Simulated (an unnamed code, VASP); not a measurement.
# Two plane-wave programs on Ta

```
Ta
1.0
    -1.62767    1.62767    1.62767
     1.62767   -1.62767    1.62767
     1.62767    1.62767   -1.62767
Ta
1
Direct
  0.00000 0.00000 0.00000
```

Alike in both runs: task single point; functional LDA; k mesh 14 × 14 × 14; no spin polarisation.

```csv
,VASP,unnamed code
version,VASP 6.6.1,unnamed code
potentials or method,"VASP PAW LDA potentials, release 64 (Ta_pv), cutoff 520 eV","plane waves (420 eV) with PAW, scalar-relativistic"
occupations,"methfessel-paxton of order 1, width 0.2 eV","cold, width 0.2 eV"
valence electrons in the cell,11,13
```

VASP gave:

| Quantity | Value |
| --- | --- |
| pressure (GPa) | 0.9 |

Task: What did the unnamed code give for the same quantities?

Result: Pressure (GPa): -0.1.

LDA's correlation is that of Perdew and Zunger in VASP and of Perdew and Wang (1992) in the unnamed code. VASP's potentials hold 11 valence electrons a cell and the unnamed code's 13, so a difference there can come from the potentials and not from the codes.

Spin-orbit coupling is off throughout.

Time and hardware:

- unnamed code: 0.75 s of wall time on 2 threads of an Arm Neoverse V1, started by `dft run input.yaml --threads 2 --pin off --max-ram 5120MiB --backend cpu --events-out ev --progress --plain --runs-dir out`.

Each run was timed once on a host shared with other jobs, which can slow it. A time includes anything else that the run computed. The unnamed code was a development build.
